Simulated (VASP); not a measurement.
# Si6B in VASP: further runs

Si6B is run at these levels: PBE; tasks: relaxation of cell and atoms.

Everything below comes from runs of VASP 6.6.1. Logs are shortened: lines on timing, memory, paths and dates and some standing lists are left out, and cuts for length are marked.

### 1 The cell of the first run

It takes space group Fm-3m (No. 225, cubic). Conventional cell: a = 7.454 Å, b = 7.454 Å, c = 7.454 Å, α = 90.00°, β = 90.00°, γ = 90.00°. Within 3.5 Å of Si (site symmetry mmm) lie 8 Si at 2.64 Å and 2 B at 2.64 Å. B (site symmetry m-3m) has 12 Si at 2.64 Å within 3.5 Å.

The cell was generated, and may not be a known phase.

### 2 Relaxation of cell and atoms, PBE

Contents of INCAR:

```
  PREC = Accurate
  ENCUT = 500
  EDIFF = 1E-7
  ISMEAR = 0
  SIGMA = 0.2
  LREAL = F
  LASPH = T
  NELM = 120
  ALGO = Normal
  ISIF = 3
  LWAVE = F
  LCHARG = F
  GGA = PE
  IBRION = 2
  NSW = 36
  EDIFFG = -0.08
  GGA_COMPAT = F
  NELMIN = 4
```

Contents of KPOINTS:

```
Automatic mesh
0
Gamma
  4 4 4
```

Contents of POSCAR:

```
Si6B
1.0
    0.0000000000      3.7272173200      3.7272173200
    3.7272173200      0.0000000000      3.7272173200
    3.7272173200      3.7272173200      0.0000000000
Si B
6 1
Direct
    0.5000000000      0.5000000000      0.0000000000
    0.5000000000      0.0000000000      0.5000000000
    0.0000000000      0.0000000000      0.5000000000
    0.0000000000      0.5000000000      0.0000000000
    0.0000000000      0.5000000000      0.5000000000
    0.5000000000      0.0000000000      0.0000000000
    0.0000000000      0.0000000000      0.0000000000
```

Potentials or basis: VASP PAW PBE potentials, release 64 (Si, B).

On the command line:

```sh
> cat potpaw_PBE.64/Si/POTCAR potpaw_PBE.64/B/POTCAR > POTCAR
> mpirun -np 1 vasp_std > vasp.out
```

OUTCAR:

```text
PREC = Accurate
   ENCUT = 500
   EDIFF = 1E-7
   ISMEAR = 0
   LREAL = F
   LASPH = T
   NELM = 120
   ISIF = 3
   GGA = PE
   IBRION = 2
   NSW = 36
   EDIFFG = -0.08
   NELMIN = 4

 ion  position               nearest neighbor table
   1  0.500  0.500  0.000-   4 2.64   6 2.64   2 2.64   5 2.64   2 2.64   6 2.64   7 2.64   4 2.64
                             5 2.64   7 2.64
   2  0.500  0.000  0.500-   3 2.64   6 2.64   1 2.64   6 2.64   7 2.64   1 2.64   5 2.64   3 2.64
                             5 2.64   7 2.64
   3  0.000  0.000  0.500-   2 2.64   5 2.64   7 2.64   4 2.64   6 2.64   7 2.64   4 2.64   5 2.64
                             2 2.64   6 2.64
   4  0.000  0.500  0.000-   1 2.64   5 2.64   7 2.64   3 2.64   5 2.64   3 2.64   6 2.64   7 2.64
                             1 2.64   6 2.64
   5  0.000  0.500  0.500-   3 2.64   4 2.64   1 2.64   4 2.64   7 2.64   2 2.64   3 2.64   7 2.64
                             1 2.64   2 2.64
   6  0.500  0.000  0.000-   1 2.64   2 2.64   7 2.64   2 2.64   3 2.64   1 2.64   4 2.64   3 2.64
                             4 2.64   7 2.64
   7  0.000  0.000  0.000-   3 2.64   4 2.64   6 2.64   2 2.64   3 2.64   5 2.64   1 2.64   4 2.64
                             5 2.64   1 2.64   2 2.64   6 2.64

  LATTYP: Found a face centered cubic cell.
 ALAT       =     7.4544346400

  Lattice vectors:

 A1 = (   0.0000000000,   3.7272173200,   3.7272173200)
 A2 = (   3.7272173200,   0.0000000000,   3.7272173200)
 A3 = (   3.7272173200,   3.7272173200,   0.0000000000)

Analysis of symmetry for initial positions (statically):
=====================================================================
 Subroutine PRICEL returns:
 Original cell was already a primitive cell.

 Routine SETGRP: Setting up the symmetry group for a
 face centered cubic supercell.

 Subroutine GETGRP returns: Found 48 space group operations
 (whereof 48 operations were pure point group operations)
 out of a pool of 48 trial point group operations.

The static configuration has the point symmetry O_h .

Analysis of symmetry for dynamics (positions and initial velocities):
=====================================================================
 Subroutine PRICEL returns:
 Original cell was already a primitive cell.

 Routine SETGRP: Setting up the symmetry group for a
 face centered cubic supercell.

 Subroutine GETGRP returns: Found 48 space group operations
 (whereof 48 operations were pure point group operations)
 out of a pool of 48 trial point group operations.

The dynamic configuration has the point symmetry O_h .

 Subroutine INISYM returns: Found 48 space group operations
 (whereof 48 operations are pure point group operations),
 and found     1 'primitive' translations

----------------------------------------------------------------------------------------

                                     Primitive cell

  volume of cell :     103.5581

  direct lattice vectors                    reciprocal lattice vectors
     0.000000000  3.727217320  3.727217320    -0.134148336  0.134148336  0.134148336
     3.727217320  0.000000000  3.727217320     0.134148336 -0.134148336  0.134148336
     3.727217320  3.727217320  0.000000000     0.134148336  0.134148336 -0.134148336

  length of vectors
     5.271081284  5.271081284  5.271081284     0.232351733  0.232351733  0.232351733

  position of ions in fractional coordinates (direct lattice)
     0.500000000  0.500000000  0.000000000
     0.500000000  0.000000000  0.500000000
     0.000000000  0.000000000  0.500000000
     0.000000000  0.500000000  0.000000000
     0.000000000  0.500000000  0.500000000
     0.500000000  0.000000000  0.000000000
     0.000000000  0.000000000  0.000000000

  ion indices of the primitive-cell ions
   primitive index   ion index
                 1           1
                 2           2
                 3           3
                 4           4
                 5           5
                 6           6
                 7           7

----------------------------------------------------------------------------------------

 KPOINTS: Automatic mesh

Automatic generation of k-mesh.
 Grid dimensions read from file:
 generate k-points for:    4    4    4

 Generating k-lattice:

  Cartesian coordinates                     Fractional coordinates (reciprocal lattice)
    -0.033537084  0.033537084  0.033537084     0.250000000  0.000000000  0.000000000
     0.033537084 -0.033537084  0.033537084     0.000000000  0.250000000  0.000000000
     0.033537084  0.033537084 -0.033537084     0.000000000  0.000000000  0.250000000

  Length of vectors
     0.058087933  0.058087933  0.058087933

  Shift w.r.t. Gamma in fractional coordinates (k-lattice)
     0.000000000  0.000000000  0.000000000

 Subroutine IBZKPT returns following result:
 ===========================================

 Found      8 irreducible k-points:

 Following reciprocal coordinates:
            Coordinates               Weight
  0.000000  0.000000  0.000000      1.000000
  0.250000  0.000000  0.000000      8.000000
  0.500000  0.000000  0.000000      4.000000
  0.250000  0.250000  0.000000      6.000000
  0.500000  0.250000  0.000000     24.000000
 -0.250000  0.250000  0.000000     12.000000
  0.500000  0.500000  0.000000      3.000000
 -0.250000  0.500000  0.250000      6.000000
   k-points           NKPTS =      8   k-points in BZ     NKDIM =      8   number of bands    NBANDS=     17
   number of dos      NEDOS =    301   number of ions     NIONS =      7
   total plane-waves  NPLWV =  64000
   dimension x,y,z NGX =    40 NGY =   40 NGZ =   40
   dimension x,y,z NGXF=    80 NGYF=   80 NGZF=   80
   ions per type =               6   1
   NGX,Y,Z   is equivalent  to a cutoff of  12.62, 12.62, 12.62 a.u.
   NGXF,Y,Z  is equivalent  to a cutoff of  25.23, 25.23, 25.23 a.u.
 SYSTEM =  unknown system
   PREC   = accura    normal or accurate (medium, high low for compatibility)
   ISTART =      0    job   : 0-new  1-cont  2-samecut
   ICHARG =      2    charge: 1-file 2-atom 10-const
   ISPIN  =      1    spin polarized calculation?
   LNONCOLLINEAR =      F non collinear calculations
   LSORBIT =      F    spin-orbit coupling
   LASPH  =      T    aspherical Exc in radial PAW
   ENCUT  =  500.0 eV  36.75 Ry    6.06 a.u.   9.61  9.61  9.61*2*pi/ulx,y,z
   NELM   =    120;   NELMIN=  4; NELMDL= -5     # of ELM steps
   EDIFF  = 0.1E-06   stopping-criterion for ELM
   LREAL  =      F    real-space projection
   EDIFFG = -.8E-01   stopping-criterion for IOM
   NSW    =     36    number of steps for IOM
   IBRION =      2    ionic relax: 0-MD 1-quasi-New 2-CG
   NFREE  =      1    steps in history (QN), initial steepest desc. (CG)
   ISIF   =      3    stress and relaxation
   ISYM   =      2    0-nonsym 1-usesym 2-fastsym
   POTIM  = 0.5000    time-step for ionic-motion
   TEBEG  =    0.0;   TEEND  =   0.0 temperature during run
   PSTRESS=    0.0 pullay stress
   NELECT =      27.0000    total number of electrons
   NUPDOWN=      -1.0000    fix difference up-down
   EMIN   =  10.00;   EMAX   =-10.00  energy-range for DOS
   EFERMI =   0.00;   METHOD = LEGACY
   ISMEAR =     0;   SIGMA  =   0.20  broadening in eV -4-tet -1-fermi 0-gaus
   EFERMI_NEDOS =   21; number of points for ismear=-14 and -15
   IALGO  =     38    algorithm
   IMIX   =      4    mixing-type and parameters
     AMIX     =   0.40;   BMIX     =  1.00
     AMIX_MAG =   1.60;   BMIX_MAG =  1.00
  volume/ion in A,a.u.               =      14.79        99.83
  Fermi-wavevector in a.u.,A,eV,Ry     =   1.045847  1.976364 14.881989  1.093795
  Thomas-Fermi vector in A             =   2.180660
   LORBIT       =      0    0 simple, 1 ext, 2 COOP (PROOUT), +10 PAW based schemes
   GGA     = PE    functional components
   LHFCALC =     F    Hartree Fock is set to
   AEXX    =    0.0000 exact exchange contribution
   IVDW    =     0    specifies the selected vdW correction
   LEPSILON=     F    determine dielectric tensor
   LRPA    =     F    only Hartree local field effects (RPA)
 conjugate gradient relaxation of ions
 non-spin polarized calculation
 Gauss-broadening in eV      SIGMA  =   0.20
  energy-cutoff  :      500.00
  volume of cell :      103.56
 maximum number of plane-waves:      2685
 NGX is ok and might be reduce to    40

--------------------------------------- Ionic step        1  -------------------------------------------

 number of electron      26.9999997 magnetization

 Free energy of the ion-electron system (eV)
  ---------------------------------------------------
  ext. energy  EPLUGINS =         0.00000000
  ---------------------------------------------------
  free energy    TOTEN  =       -34.19767387 eV

  energy without entropy =      -34.13828302  energy(sigma->0) =      -34.16797844

------------------------ aborting loop because EDIFF is reached ----------------------------------------

  FORCE on cell =-STRESS in cart. coord.  units (eV):
  Direction    XX          YY          ZZ          XY          YZ          ZX
  --------------------------------------------------------------------------------------
  -------------------------------------------------------------------------------------
  Total       -3.6415009     -3.6415009     -3.6415009      0.0000000      0.0000000     -0.0000000
  in kB      -56.3387054    -56.3387054    -56.3387054      0.0000000      0.0000000     -0.0000000
  external PRESSURE =     -56.3387054 kB  Pullay stress =       0.0000000 kB

 VOLUME and BASIS-vectors are now :
 -----------------------------------------------------------------------------
  energy-cutoff  :      500.00
  volume of cell :      103.56
      direct lattice vectors                 reciprocal lattice vectors
     0.000000000  3.727217320  3.727217320    -0.134148336  0.134148336  0.134148336
     3.727217320  0.000000000  3.727217320     0.134148336 -0.134148336  0.134148336
     3.727217320  3.727217320  0.000000000     0.134148336  0.134148336 -0.134148336
[... 42 lines left out ...]
 POSITION                                       TOTAL-FORCE (eV/Angst)
 -----------------------------------------------------------------------------------
      1.81684      1.81684      3.63368         0.000000     -0.000000     -0.000000
      5.45052      3.63368      5.45052         0.000000     -0.000000      0.000000
      1.81684      5.45052      3.63368        -0.000000     -0.000000     -0.000000
      5.45052      3.63368      1.81684         0.000000      0.000000     -0.000000
      3.63368      1.81684      1.81684        -0.000000     -0.000000      0.000000
      3.63368      1.81684      5.45052        -0.000000      0.000000     -0.000000
      3.63368      3.63368      7.26735        -0.000000      0.000000     -0.000000
 -----------------------------------------------------------------------------------
    total drift:                               -0.000000     -0.000000      0.000000

  FREE ENERGIE OF THE ION-ELECTRON SYSTEM (eV)
  ---------------------------------------------------
  free  energy   TOTEN  =       -34.3216477883 eV

  energy  without entropy=      -34.2756992101  energy(sigma->0) =      -34.29867350

--------------------------------------- Ionic step        3  -------------------------------------------

 number of electron      27.0000003 magnetization

 Free energy of the ion-electron system (eV)
  ---------------------------------------------------
  ext. energy  EPLUGINS =         0.00000000
  ---------------------------------------------------
  free energy    TOTEN  =       -34.32424211 eV

  energy without entropy =      -34.27816184  energy(sigma->0) =      -34.30120197

 E-fermi :   9.5510     XC(G=0): -11.0353

 val. band max:        9.5295065761   @ k =  -0.2500   0.5000   0.2500
 cond. band min:       9.7416626805   @ k =  -0.2500   0.2500   0.0000
 fundamental gap:      0.2121561045
 Fermi energy:         9.5509550360

 k-point     1 :       0.0000    0.0000    0.0000
  band No.  band energies     occupation
      1      -5.1510      2.00000
      2       1.5912      2.00000
      3       2.2173      2.00000
      4       2.2173      2.00000
      5       2.2173      2.00000
      6       3.0689      2.00000
[... 9 lines left out ...]
     16      14.1198      0.00000
     17      14.1198      0.00000
[... 160 lines left out ...]
 POSITION                                       TOTAL-FORCE (eV/Angst)
 -----------------------------------------------------------------------------------
      1.82237      1.82237      3.64474        -0.000000      0.000000     -0.000000
      1.82237      3.64474      1.82237         0.000000      0.000000     -0.000000
      1.82237      1.82237     -0.00000        -0.000000     -0.000000     -0.000000
      1.82237      0.00000      1.82237        -0.000000      0.000000      0.000000
      3.64474      1.82237      1.82237        -0.000000      0.000000      0.000000
      0.00000      1.82237      1.82237         0.000000      0.000000     -0.000000
      0.00000      0.00000     -0.00000        -0.000000      0.000000     -0.000000
 -----------------------------------------------------------------------------------
    total drift:                               -0.000000     -0.000000     -0.000000

  FREE ENERGIE OF THE ION-ELECTRON SYSTEM (eV)
  ---------------------------------------------------
  free  energy   TOTEN  =       -34.3242421080 eV

  energy  without entropy=      -34.2781618407  energy(sigma->0) =      -34.30120197

 reached required accuracy - stopping structural energy minimisation
```

Wall time 68 s (1 thread of Intel Xeon 8481C, shared host); peak memory 0.23 GiB.

What came out:

```
Free energy                           : -34.3242 eV
Relaxed volume                        : 13.83 Å³/atom
Relaxed cell                          : a = 5.154 Å, b = 5.154 Å, c = 5.154 Å, α = 60.00°, β = 60.00°, γ = 60.00°
Space group after relaxing (to 0.1 Å) : Fm-3m (No. 225)
Energy gained by relaxing             : 18.1 meV/atom
Ionic steps                           : 3
Pressure after relaxing               : 0.0 GPa
Band gap on the k mesh                : zero (an odd number of electrons rules out a gap without spin polarisation)
```

The path:
| step | energy change (eV) | largest force (eV/Å) | pressure (GPa) | volume (Å³) |
| --- | --- | --- | --- | --- |
| 1 | 0.0000 | 0.0000 | -5.63 | 103.56 |
| 2 | -0.1240 | 0.0000 | 0.94 | 95.96 |
| 3 | -0.1266 | 0.0000 | 0.01 | 96.83 |

Final structure:
```xyz
7
Lattice="0.0000 3.6447 3.6447 3.6447 0.0000 3.6447 3.6447 3.6447 0.0000" Properties=species:S:1:pos:R:3 pbc="T T T"
Si    1.8224    1.8224    3.6447
Si    1.8224    3.6447    1.8224
Si    1.8224    1.8224    0.0000
Si    1.8224    0.0000    1.8224
Si    3.6447    1.8224    1.8224
Si    0.0000    1.8224    1.8224
B     0.0000    0.0000    0.0000
```

Levels at points of the mesh, in eV from the Fermi level:
| k point | band 12 | band 13 | band 14 | band 15 | band 16 | band 17 |
| --- | --- | --- | --- | --- | --- | --- |
| (0.00, 0.00, 0.00) | -4.36 | -3.37 | -3.37 | 0.33 | 4.57 | 4.57 |
| (0.50, 0.00, 0.00) | -1.77 | -1.77 | -1.29 | 1.76 | 2.23 | 2.86 |
| (0.50, 0.50, 0.00) | -1.28 | -0.83 | -0.25 | -0.23 | 0.36 | 0.36 |

Caveat: the k points lie up to 0.37 Å⁻¹ apart in the final cell, too coarse for converged energies and pressures of a metal; an odd number of electrons without spin polarisation forces a metal; a magnetic or distorted state may lie lower.

(Part 1 of 2 ends here.)

The gap in the log of VASP goes by the Fermi energy; the results here count the filled bands.